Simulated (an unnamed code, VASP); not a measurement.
## Two plane-wave programs on Ti3H

```xyz
8
Lattice="4.6040 0.0000 0.0000 -2.3020 3.9872 0.0000 0.0000 0.0000 22.4970" Properties=species:S:1:pos:R:3 pbc="T T T"
Ti    2.3020    1.3291    4.0000
Ti    0.0000    2.6581    4.9398
Ti    0.0000    0.0000    5.8796
Ti    2.3020    1.3291    6.7054
Ti    0.0000    2.6581    7.4344
Ti    0.0000    0.0000    8.4970
H    -0.5114    2.9534    8.9470
H     0.5114    2.3629    8.9470
```

Alike in both runs: task single point; functional PBE; k mesh 6 × 6 × 1; occupations gaussian, width 0.1 eV; no spin polarisation.

```csv
,VASP,unnamed code
version,VASP 6.6.1,unnamed code
potentials or method,"VASP PAW PBE potentials, release 64 (Ti_sv, H)","scalar-relativistic, plane waves, PAW"
plane-wave cutoff (eV),520,420
valence electrons in the cell,74,74
```

```csv
,VASP,unnamed code,unnamed code less VASP
gap on the k mesh at the Fermi level (eV),none,none,-
rms of the force components (eV/Å),0.885,0.885,-0.0004
```

Atom by atom the forces differ by 0.006 eV/Å (rms over components). A gap of «none» marks a metal or a gap that the smearing closes.

Cost of the runs:

- unnamed code: 23 s of wall time on 1 thread of an Arm Neoverse V1, started by `dft run input.yaml --threads 1 --pin off --max-ram 3072MiB --backend cpu --events-out ev --progress --plain --runs-dir out`.

Each run was timed once on a shared host, so it is rough. A time includes anything else that the run computed. The unnamed code was a development build. These times show the scale of the cost.
